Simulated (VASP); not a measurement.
**Cu: single point with LDA**

Cu:

```
CELL_PARAMETERS angstrom
0.00000 1.75921 1.75921
1.75921 0.00000 1.75921
1.75921 1.75921 0.00000
ATOMIC_POSITIONS crystal
Cu 0.00000 0.00000 0.00000
```

- Program: VASP 6.6.1
- Task: single point
- Functional: LDA
- Potentials or basis: VASP PAW LDA potentials, release 64 (Cu_sv_GW)
- Cutoff: 820 eV
- k mesh: 18 × 18 × 18
- Occupations: fermi-dirac, width 0.05 eV
- Spin: no spin polarisation
- Dipole correction: no
- Further INCAR settings: ALGO = Normal; EDIFF = 1e-06; NBANDS = 16

| Property | Result |
| --- | --- |
| Pressure | -0.6 GPa |
| Band gap on the k mesh | zero (an odd number of electrons rules out a gap without spin polarisation) |

Levels at points of the mesh, in eV from the Fermi level:
```
           k point  band 8  band 9  band 10  band 11  band 12  band 13
(0.00, 0.00, 0.00)   -3.29   -2.32    -2.32    23.37    26.46    26.46
(0.50, 0.00, 0.00)   -1.67   -1.67    -1.25     4.18    21.83    23.21
(0.50, 0.50, 0.00)   -1.51   -1.51     1.40     7.72    13.63    13.63
```

Run time: 26 s on 1 thread of Intel(R) Xeon(R) Platinum 8488C (Sapphire Rapids), on a shared host, peak memory 0.2 GiB.
